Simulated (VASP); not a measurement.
# HgTe (P1) in VASP: further runs

The runs below take HgTe through single point, with PBEsol.

Program: VASP 6.6.1. These are calculated values, not measurements. Logs are shortened: lines on timing, memory, paths and dates and some standing lists are left out, and cuts for length are marked.

### Step 1. The cell of the first run

The typed cell holds 6 atoms: a = 4.642 Å, b = 4.598 Å, c = 10.348 Å, α = 90.32°, β = 90.02°, γ = 120.17°.

### Step 2. Single point, PBEsol

INCAR

```
PREC     = Accurate       # precision mode
ENCUT    = 520            # plane-wave cutoff, eV
EDIFF    = 1E-6           # SCF threshold, eV
ISMEAR   = 0              # smearing method
SIGMA    = 0.02           # smearing width, eV
LREAL    = False          # projectors in reciprocal space
LASPH    = True           # aspherical terms in the spheres
NELM     = 80             # most SCF steps
ALGO     = Normal         # electronic algorithm
ISIF     = 2              # what is computed and relaxed
LWAVE    = False          # write WAVECAR
LCHARG   = False          # write CHGCAR
GGA      = PS             # functional
NBANDS   = 36             # bands
```

KPOINTS

```
regular mesh
0
Gamma
  1 1 1
```

POSCAR

```
HgTe
1.0
    4.6424429264      0.0059962511     -0.0007900577
   -2.3160285574      3.9718876761     -0.0128835687
   -0.0017688822     -0.0343290411     10.3483959056
Hg Te
3 3
Direct
    0.2920638526      0.2804832855     -0.0052256170
   -0.0067127915      0.6882725867      0.6532619996
    0.7269363640     -0.0221242107      0.3383654017
    0.4869528383      0.4755015998      0.4779970441
   -0.0017552248      0.5183156589      0.1756623985
    0.4991542618     -0.0173562254      0.8372897504
```

Potentials or basis: VASP PAW PBE potentials, release 64 (Hg, Te).

Started as:

```console
$ cat potpaw_PBE.64/Hg/POTCAR potpaw_PBE.64/Te/POTCAR > POTCAR
$ mpirun -np 1 vasp_gam > vasp.out
```

OUTCAR:

```text
PREC = Accurate
   ENCUT = 520
   EDIFF = 1E-6
   ISMEAR = 0
   LREAL = False
   LASPH = True
   NELM = 80
   ISIF = 2
   GGA = PS

 ion  position               nearest neighbor table
   1  0.292  0.280  0.995-   6 2.60   5 2.84   6 3.31   5 3.44   5 3.59   6 3.60
   2  0.993  0.688  0.653-   4 2.73   6 2.78   4 3.43   6 3.46   4 3.66   6 3.72
   3  0.727  0.978  0.338-   4 2.47   5 2.74   4 3.33   5 3.39   5 3.39   4 3.41
   4  0.487  0.476  0.478-   3 2.47   2 2.73   3 3.33   3 3.41   2 3.43   2 3.66
   5  0.998  0.518  0.176-   3 2.74   1 2.84   3 3.39   3 3.39   1 3.44   1 3.59
   6  0.499  0.983  0.837-   1 2.60   2 2.78   1 3.31   2 3.46   1 3.60   2 3.72

  LATTYP: Found a triclinic cell.
 ALAT       =     8.0272337998
 B/A-ratio  =     0.5783370688
 C/A-ratio  =     1.2891680067
 COS(alpha) =     0.0003453970
 COS(beta)  =     0.0035965785
 COS(gamma) =     0.8687923703

  Lattice vectors:

 A1 = (   6.9688572954,   3.9838801783,  -0.0144636841)
 A2 = (   4.6424429264,   0.0059962511,  -0.0007900577)
 A3 = (   0.0017688822,   0.0343290411, -10.3483959056)

Analysis of symmetry for initial positions (statically):
=====================================================================
 Subroutine PRICEL returns:
 Original cell was already a primitive cell.

 Routine SETGRP: Setting up the symmetry group for a
 triclinic supercell.

 Subroutine GETGRP returns: Found  1 space group operations
 (whereof  1 operations were pure point group operations)
 out of a pool of  2 trial point group operations.

The static configuration has the point symmetry C_1 .

Analysis of symmetry for dynamics (positions and initial velocities):
=====================================================================
 Subroutine PRICEL returns:
 Original cell was already a primitive cell.

 Routine SETGRP: Setting up the symmetry group for a
 triclinic supercell.

 Subroutine GETGRP returns: Found  1 space group operations
 (whereof  1 operations were pure point group operations)
 out of a pool of  2 trial point group operations.

The dynamic configuration has the point symmetry C_1 .

 Subroutine INISYM returns: Found  1 space group operations
 (whereof  1 operations are pure point group operations),
 and found     1 'primitive' translations

----------------------------------------------------------------------------------------

                                     Primitive cell

  volume of cell :     190.9584

  direct lattice vectors                    reciprocal lattice vectors
     4.642442926  0.005996251 -0.000790058     0.215241799  0.125510093  0.000453150
    -2.316028557  3.971887676 -0.012883569    -0.000324806  0.251582767  0.000834527
    -0.001768882 -0.034329041 10.348395906     0.000016028  0.000322798  0.096634408

  length of vectors
     4.642446866  4.597830573 10.348452997     0.249162639  0.251584361  0.096634948

  position of ions in fractional coordinates (direct lattice)
     0.292063853  0.280483285  0.994774383
     0.993287208  0.688272587  0.653262000
     0.726936364  0.977875789  0.338365402
     0.486952838  0.475501600  0.477997044
     0.998244775  0.518315659  0.175662399
     0.499154262  0.982643775  0.837289750

  ion indices of the primitive-cell ions
   primitive index   ion index
                 1           1
                 2           2
                 3           3
                 4           4
                 5           5
                 6           6

----------------------------------------------------------------------------------------

 KPOINTS: regular mesh

Automatic generation of k-mesh.
 Grid dimensions read from file:
 generate k-points for:    1    1    1

 Generating k-lattice:

  Cartesian coordinates                     Fractional coordinates (reciprocal lattice)
     0.215241799  0.125510093  0.000453150     1.000000000 -0.000000000  0.000000000
    -0.000324806  0.251582767  0.000834527     0.000000000  1.000000000  0.000000000
     0.000016028  0.000322798  0.096634408     0.000000000  0.000000000  1.000000000

  Length of vectors
     0.249162639  0.251584361  0.096634948

  Shift w.r.t. Gamma in fractional coordinates (k-lattice)
     0.000000000  0.000000000  0.000000000

 Subroutine IBZKPT returns following result:
 ===========================================

 Found      1 irreducible k-points:

 Following reciprocal coordinates:
            Coordinates               Weight
  0.000000  0.000000  0.000000      1.000000
   k-points           NKPTS =      1   k-points in BZ     NKDIM =      1   number of bands    NBANDS=     36
   number of dos      NEDOS =    301   number of ions     NIONS =      6
   total plane-waves  NPLWV = 103680
   dimension x,y,z NGX =    36 NGY =   36 NGZ =   80
   dimension x,y,z NGXF=    72 NGYF=   72 NGZF=  160
   ions per type =               3   3
   NGX,Y,Z   is equivalent  to a cutoff of  12.89, 13.02, 12.85 a.u.
   NGXF,Y,Z  is equivalent  to a cutoff of  25.78, 26.03, 25.70 a.u.
 SYSTEM =  unknown system
   PREC   = accura    normal or accurate (medium, high low for compatibility)
   ISTART =      0    job   : 0-new  1-cont  2-samecut
   ICHARG =      2    charge: 1-file 2-atom 10-const
   ISPIN  =      1    spin polarized calculation?
   LNONCOLLINEAR =      F non collinear calculations
   LSORBIT =      F    spin-orbit coupling
   LASPH  =      T    aspherical Exc in radial PAW
   ENCUT  =  520.0 eV  38.22 Ry    6.18 a.u.   8.63  8.55 19.24*2*pi/ulx,y,z
   NELM   =     80;   NELMIN=  2; NELMDL= -5     # of ELM steps
   EDIFF  = 0.1E-05   stopping-criterion for ELM
   LREAL  =      F    real-space projection
   EDIFFG = 0.1E-04   stopping-criterion for IOM
   NSW    =      0    number of steps for IOM
   IBRION =     -1    ionic relax: 0-MD 1-quasi-New 2-CG
   NFREE  =      0    steps in history (QN), initial steepest desc. (CG)
   ISIF   =      2    stress and relaxation
   ISYM   =      2    0-nonsym 1-usesym 2-fastsym
   POTIM  = 0.5000    time-step for ionic-motion
   TEBEG  =    0.0;   TEEND  =   0.0 temperature during run
   PSTRESS=    0.0 pullay stress
   NELECT =      54.0000    total number of electrons
   NUPDOWN=      -1.0000    fix difference up-down
   EMIN   =  10.00;   EMAX   =-10.00  energy-range for DOS
   EFERMI =   0.00;   METHOD = LEGACY
   ISMEAR =     0;   SIGMA  =   0.02  broadening in eV -4-tet -1-fermi 0-gaus
   EFERMI_NEDOS =   21; number of points for ismear=-14 and -15
   IALGO  =     38    algorithm
   IMIX   =      4    mixing-type and parameters
     AMIX     =   0.40;   BMIX     =  1.00
     AMIX_MAG =   1.60;   BMIX_MAG =  1.00
  volume/ion in A,a.u.               =      31.83       214.78
  Fermi-wavevector in a.u.,A,eV,Ry     =   1.074550  2.030605 15.710064  1.154657
  Thomas-Fermi vector in A             =   2.210381
   LORBIT       =      0    0 simple, 1 ext, 2 COOP (PROOUT), +10 PAW based schemes
   GGA     = PS    functional components
   LHFCALC =     F    Hartree Fock is set to
   AEXX    =    0.0000 exact exchange contribution
   IVDW    =     0    specifies the selected vdW correction
   LEPSILON=     F    determine dielectric tensor
   LRPA    =     F    only Hartree local field effects (RPA)
 non-spin polarized calculation
 Gauss-broadening in eV      SIGMA  =   0.02
  energy-cutoff  :      520.00
  volume of cell :      190.96
 maximum number of plane-waves:      2584
 NGX is ok and might be reduce to    36
   NGX = 17   NGY = 17   NGZ = 39

 number of electron      53.9999998 magnetization

 Free energy of the ion-electron system (eV)
  ---------------------------------------------------
  ext. energy  EPLUGINS =         0.00000000
  ---------------------------------------------------
  free energy    TOTEN  =         0.25791305 eV

  energy without entropy =        0.25791305  energy(sigma->0) =        0.25791305

 E-fermi :   4.0442     XC(G=0):  -9.1474

 val. band max:        3.9032536496   @ k =   0.0000   0.0000   0.0000
 cond. band min:       4.6107938558   @ k =   0.0000   0.0000   0.0000
 fundamental gap:      0.7075402063
 Fermi energy:         4.0441538759

 k-point     1 :       0.0000    0.0000    0.0000
  band No.  band energies     occupation
      1      -8.2723      2.00000
      2      -7.3302      2.00000
      3      -6.8103      2.00000
      4      -4.3938      2.00000
      5      -4.2269      2.00000
      6      -4.1621      2.00000
      7      -3.9803      2.00000
      8      -3.8620      2.00000
      9      -3.8273      2.00000
     10      -3.7894      2.00000
     11      -3.7693      2.00000
     12      -3.7306      2.00000
     13      -3.6597      2.00000
     14      -3.6237      2.00000
     15      -3.5371      2.00000
     16      -3.5266      2.00000
     17      -3.4693      2.00000
     18      -3.4648      2.00000
     19      -1.2323      2.00000
     20      -1.0764      2.00000
     21       1.7811      2.00000
     22       2.2884      2.00000
     23       2.5010      2.00000
     24       2.7096      2.00000
     25       3.6954      2.00000
     26       3.8400      2.00000
     27       3.9033      2.00000
     28       4.6108      0.00000
     29       5.6488      0.00000
     30       6.0119      0.00000
     31       6.4554      0.00000
     32       6.8192      0.00000
     33       6.9155      0.00000
     34       7.7977      0.00000
     35       7.9314      0.00000
     36       8.3988      0.00000

------------------------ aborting loop because EDIFF is reached ----------------------------------------

  FORCE on cell =-STRESS in cart. coord.  units (eV):
  Direction    XX          YY          ZZ          XY          YZ          ZX
  --------------------------------------------------------------------------------------
  -------------------------------------------------------------------------------------
  Total       25.1392165     26.0487733     16.3139803     -0.5260188     -1.4911279     -0.4860287
  in kB      210.9228412    218.5541976    136.8774192     -4.4133989    -12.5108488     -4.0778741
  external PRESSURE =     188.7848194 kB  Pullay stress =       0.0000000 kB

 VOLUME and BASIS-vectors are now :
 -----------------------------------------------------------------------------
  energy-cutoff  :      520.00
  volume of cell :      190.96
      direct lattice vectors                 reciprocal lattice vectors
     4.642442926  0.005996251 -0.000790058     0.215241799  0.125510093  0.000453150
    -2.316028557  3.971887676 -0.012883569    -0.000324806  0.251582767  0.000834527
    -0.001768882 -0.034329041 10.348395906     0.000016028  0.000322798  0.096634408

 POSITION                                       TOTAL-FORCE (eV/Angst)
 -----------------------------------------------------------------------------------
      0.70452      1.08165     10.29047        -1.096671      0.234636      1.356771
      3.01606      2.71727      6.75056         0.017176      0.333325      0.414133
      1.10937      3.87676      3.48837         0.516594      2.018165     -1.988592
      1.15853      1.87515      4.93999        -0.187773     -1.293241      1.446164
      3.43355      2.05865      1.81036         0.515912     -0.953669     -0.047689
      0.03998      3.87720      8.65155         0.234762     -0.339215     -1.180786
 -----------------------------------------------------------------------------------
    total drift:                                0.000044      0.000042      0.000255

  FREE ENERGIE OF THE ION-ELECTRON SYSTEM (eV)
  ---------------------------------------------------
  free  energy   TOTEN  =         0.2579130483 eV

  energy  without entropy=        0.2579130483  energy(sigma->0) =        0.25791305
```

Wall time 18 s (1 thread of Intel Xeon 6975P-C, shared host); peak memory 0.28 GiB.

What came out:

```
Free energy            : 0.2579 eV
Pressure               : 18.9 GPa
Largest force          : 2.880 eV/Å
Band gap on the k mesh : 0.71 eV
```

Forces on the atoms (eV/Å):
```
Hg  -1.097  0.235  1.357
Hg   0.017  0.333  0.414
Hg   0.517  2.018 -1.989
Te  -0.188 -1.293  1.446
Te   0.516 -0.954 -0.048
Te   0.235 -0.339 -1.181
```

Caveat: the k points lie up to 1.58 Å⁻¹ apart; the PAW data sets were made with another functional, which shifts forces and pressure a little; spin-orbit coupling is left out, which moves the levels of the heavy elements.

### Step 3. Single point, PBEsol

INCAR

```
SYSTEM = HgTe
PREC     = Accurate       ! precision mode
ENCUT    = 520            ! plane-wave cutoff, eV
EDIFF    = 1E-6           ! SCF threshold, eV
ISMEAR   = 0              ! smearing method
SIGMA    = 0.02           ! smearing width, eV
LREAL    = .False.        ! projectors in reciprocal space
LASPH    = .True.         ! aspherical terms in the spheres
NELM     = 100            ! most SCF steps
ALGO     = Normal         ! electronic algorithm
ISIF     = 2              ! what is computed and relaxed
LWAVE    = .False.        ! write WAVECAR
LCHARG   = .False.        ! write CHGCAR
GGA      = PS             ! functional
NBANDS   = 36             ! bands
```

KPOINTS

```
regular mesh
0
Gamma
  2 2 1
  0 0 0
```

POSCAR is that of step 2.

Potentials or basis: VASP PAW PBE potentials, release 64 (Hg, Te).

Started as:

```console
$ cat potpaw_PBE.64/Hg/POTCAR potpaw_PBE.64/Te/POTCAR > POTCAR
$ mpirun -np 1 vasp_std > vasp.out
```

OUTCAR:

```text
SYSTEM = HgTe
   PREC = Accurate
   ENCUT = 520
   EDIFF = 1E-6
   ISMEAR = 0
   LREAL = .False.
   LASPH = .True.
   NELM = 100
   ISIF = 2
   GGA = PS

 ion  position               nearest neighbor table
   1  0.292  0.280  0.995-   6 2.60   5 2.84   6 3.31   5 3.44   5 3.59   6 3.60
   2  0.993  0.688  0.653-   4 2.73   6 2.78   4 3.43   6 3.46   4 3.66   6 3.72
   3  0.727  0.978  0.338-   4 2.47   5 2.74   4 3.33   5 3.39   5 3.39   4 3.41
   4  0.487  0.476  0.478-   3 2.47   2 2.73   3 3.33   3 3.41   2 3.43   2 3.66
   5  0.998  0.518  0.176-   3 2.74   1 2.84   3 3.39   3 3.39   1 3.44   1 3.59
   6  0.499  0.983  0.837-   1 2.60   2 2.78   1 3.31   2 3.46   1 3.60   2 3.72

  LATTYP: Found a triclinic cell.
 ALAT       =     8.0272337998
 B/A-ratio  =     0.5783370688
 C/A-ratio  =     1.2891680067
 COS(alpha) =     0.0003453970
 COS(beta)  =     0.0035965785
 COS(gamma) =     0.8687923703

  Lattice vectors:

 A1 = (   6.9688572954,   3.9838801783,  -0.0144636841)
 A2 = (   4.6424429264,   0.0059962511,  -0.0007900577)
 A3 = (   0.0017688822,   0.0343290411, -10.3483959056)

Analysis of symmetry for initial positions (statically):
=====================================================================
 Subroutine PRICEL returns:
 Original cell was already a primitive cell.

 Routine SETGRP: Setting up the symmetry group for a
 triclinic supercell.

 Subroutine GETGRP returns: Found  1 space group operations
 (whereof  1 operations were pure point group operations)
 out of a pool of  2 trial point group operations.

The static configuration has the point symmetry C_1 .

Analysis of symmetry for dynamics (positions and initial velocities):
=====================================================================
 Subroutine PRICEL returns:
 Original cell was already a primitive cell.

 Routine SETGRP: Setting up the symmetry group for a
 triclinic supercell.
[... 112 lines left out ...]
     AMIX_MAG =   1.60;   BMIX_MAG =  1.00
  volume/ion in A,a.u.               =      31.83       214.78
  Fermi-wavevector in a.u.,A,eV,Ry     =   1.074550  2.030605 15.710064  1.154657
  Thomas-Fermi vector in A             =   2.210381
   LORBIT       =      0    0 simple, 1 ext, 2 COOP (PROOUT), +10 PAW based schemes
   GGA     = PS    functional components
   LHFCALC =     F    Hartree Fock is set to
   AEXX    =    0.0000 exact exchange contribution
   IVDW    =     0    specifies the selected vdW correction
   LEPSILON=     F    determine dielectric tensor
   LRPA    =     F    only Hartree local field effects (RPA)
 non-spin polarized calculation
 Gauss-broadening in eV      SIGMA  =   0.02
  energy-cutoff  :      520.00
  volume of cell :      190.96
 maximum number of plane-waves:      5167
 NGX is ok and might be reduce to    36
   NGX = 17   NGY = 17   NGZ = 39

 number of electron      53.9999998 magnetization

 Free energy of the ion-electron system (eV)
  ---------------------------------------------------
  ext. energy  EPLUGINS =         0.00000000
  ---------------------------------------------------
  free energy    TOTEN  =       -11.08505077 eV

  energy without entropy =      -11.08505077  energy(sigma->0) =      -11.08505077

 E-fermi :   3.4374     XC(G=0):  -9.3509

 val. band max:        3.3463501580   @ k =   0.0000   0.0000   0.0000
 cond. band min:       3.6935921750   @ k =   0.5000  -0.0000   0.0000
 fundamental gap:      0.3472420170
 Fermi energy:         3.4373550645

 k-point     1 :       0.0000    0.0000    0.0000
  band No.  band energies     occupation
      1      -8.8261      2.00000
      2      -7.9122      2.00000
      3      -7.4296      2.00000
      4      -4.3695      2.00000
      5      -4.0894      2.00000
      6      -4.0233      2.00000
[... 145 lines left out ...]
     35       9.0928      0.00000
     36       9.3285      0.00000

------------------------ aborting loop because EDIFF is reached ----------------------------------------

  FORCE on cell =-STRESS in cart. coord.  units (eV):
  Direction    XX          YY          ZZ          XY          YZ          ZX
  --------------------------------------------------------------------------------------
  -------------------------------------------------------------------------------------
  Total        3.5354723      7.1205872      1.2001756     -0.5702066     -2.5622594     -0.6571161
  in kB       29.6632897     59.7430906     10.0697029     -4.7841430    -21.4978470     -5.5133303
  external PRESSURE =      33.1586944 kB  Pullay stress =       0.0000000 kB

 VOLUME and BASIS-vectors are now :
 -----------------------------------------------------------------------------
  energy-cutoff  :      520.00
  volume of cell :      190.96
      direct lattice vectors                 reciprocal lattice vectors
     4.642442926  0.005996251 -0.000790058     0.215241799  0.125510093  0.000453150
    -2.316028557  3.971887676 -0.012883569    -0.000324806  0.251582767  0.000834527
    -0.001768882 -0.034329041 10.348395906     0.000016028  0.000322798  0.096634408

 POSITION                                       TOTAL-FORCE (eV/Angst)
 -----------------------------------------------------------------------------------
      0.70452      1.08165     10.29047        -0.838247      0.729309      0.924763
      3.01606      2.71727      6.75056         0.320947     -0.140411      0.324428
      1.10937      3.87676      3.48837        -0.245985      2.045013     -1.670676
      1.15853      1.87515      4.93999        -0.037576     -1.625189      1.549019
      3.43355      2.05865      1.81036         0.484714     -0.627210     -0.269326
      0.03998      3.87720      8.65155         0.316147     -0.381512     -0.858208
 -----------------------------------------------------------------------------------
    total drift:                                0.000041     -0.000059      0.000253

  FREE ENERGIE OF THE ION-ELECTRON SYSTEM (eV)
  ---------------------------------------------------
  free  energy   TOTEN  =       -11.0850507708 eV

  energy  without entropy=      -11.0850507708  energy(sigma->0) =      -11.08505077
```

It took 29 s on 1 thread of Intel Xeon 6975P-C, shared host; peak memory 0.3 GiB.

Results:

```yaml
Free_energy: -11.0851 eV
Pressure: 3.3 GPa
Largest_force: 2.652 eV/Å
Band_gap_on_the_k_mesh: 0.35 eV, indirect (least direct gap 0.89 eV)
```

Forces on the atoms (eV/Å):
```
Hg  -0.838  0.729  0.925
Hg   0.321 -0.140  0.324
Hg  -0.246  2.045 -1.671
Te  -0.038 -1.625  1.549
Te   0.485 -0.627 -0.269
Te   0.316 -0.382 -0.858
```

Stress tensor (GPa, compression positive):
```
 2.97 -0.48 -0.55
-0.48  5.97 -2.15
-0.55 -2.15  1.01
```

Caveat: the k points lie up to 0.79 Å⁻¹ apart; the PAW data sets were made with another functional, which shifts forces and pressure a little; spin-orbit coupling is left out, which moves the levels of the heavy elements. A k mesh can miss the band edges.
